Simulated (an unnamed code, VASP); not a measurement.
## WSO in VASP and in the unnamed code

File INCAR:

```
SYSTEM = WSO
ALGO     = Normal         ! electronic algorithm
DIPOL    = 0.5 0.5 0.298
EDIFF    = 1E-6           ! SCF threshold, eV
ENCUT    = 520            ! plane-wave cutoff, eV
GGA      = PE             ! functional
IDIPOL   = 3            
ISIF     = 2              ! what is computed and relaxed
ISMEAR   = -1             ! smearing method
LASPH    = .TRUE.         ! aspherical terms in the spheres
LCHARG   = .FALSE.        ! write CHGCAR
LDIPOL   = .TRUE.       
LREAL    = .FALSE.        ! projectors in reciprocal space
LWAVE    = .FALSE.        ! write WAVECAR
NBANDS   = 20             ! bands
NELM     = 100            ! most SCF steps
PREC     = Accurate       ! precision mode
SIGMA    = 0.02           ! smearing width, eV
```

File KPOINTS:

```
k-points
0
G
  12 12 1
  0 0 0
```

The input POSCAR:

```
WSO
1.0
    2.9920685194      0.0000000000      0.0000000000
   -1.4960342597      2.5912073477      0.0000000000
    0.0000000000      0.0000000000     30.2124244000
W O S
1 1 1
Direct
    0.3333333333      0.6666666667      0.3030705819
    0.6666666667      0.3333333333      0.3412662996
    0.6666666667      0.3333333333      0.2493351934
```

Input for the unnamed code:

```yaml
crystal:
  lattice:
    - [2.9920685194, 0.0, 0.0]
    - [-1.4960342597, 2.5912073477, 0.0]
    - [0.0, 0.0, 30.2124244]
  atoms:
    - { symbol: W, position: [0.3333333333, 0.6666666667, 0.3030705819] }
    - { symbol: O, position: [0.6666666667, 0.3333333333, 0.3412662996] }
    - { symbol: S, position: [0.6666666667, 0.3333333333, 0.2493351934] }
  periodic: [true, true, false]
kpoints:
  mp_grid: { grid: [12, 12, 1] }
  band_path:
    path:
      - [0.0, 0.0, 0.0]
      - [0.5, 0.0, 0.0]
      - [0.3333333333, 0.3333333333, 0.0]
      - [0.05, 0.0, 0.0]
    npoints: 1
hamiltonian:
  xc: pbe
scf:
  occupations: { method: fermi_dirac, width: 0.02 }
  n_extra_bands: 4
output:
  forces: true
  stress: true
  eigenvalues: true
```

Alike in both runs: task single point; functional PBE; k mesh 12 × 12 × 1; occupations fermi-dirac, width 0.02 eV; no spin polarisation.

```csv
,VASP,unnamed code
version,VASP 6.6.1,unnamed code
potentials or method,"VASP PAW PBE potentials, release 64 (W_sv, O, S)","plane waves, PAW"
plane-wave cutoff (eV),520,420
valence electrons in the cell,26,26
```

|  | VASP | unnamed code | unnamed code less VASP |
| --- | --- | --- | --- |
| gap on the k mesh at the Fermi level (eV) | 1.54 | 1.55 | +0.003 |
| rms of the force components (eV/Å) | 0.219 | 0.174 | -0.0459 |

Atom by atom the forces differ by 0.070 eV/Å (rms over components). With one functional, cell and mesh, what is left measures potentials, basis and numerics.

Neither program's run includes spin-orbit coupling.

Cost of the runs:

|  | VASP | unnamed code |
| --- | --- | --- |
| wall time | not given | 3.6 s |
| run on | 1 core | 4 threads |
| processor | Intel Xeon Platinum 8259CL (Skylake/Cascade Lake) | Arm Neoverse V1 |
| launch command | `mpirun -np 1 vasp_std > vasp.out` | `dft run input.yaml --threads 4 --pin off --max-ram 5529MiB --backend cpu --events-out ev --progress --plain --runs-dir out` |

Each time is that of a single run on a host shared with other jobs, which can slow it. A time includes anything else that the run computed. The unnamed code was a development build.
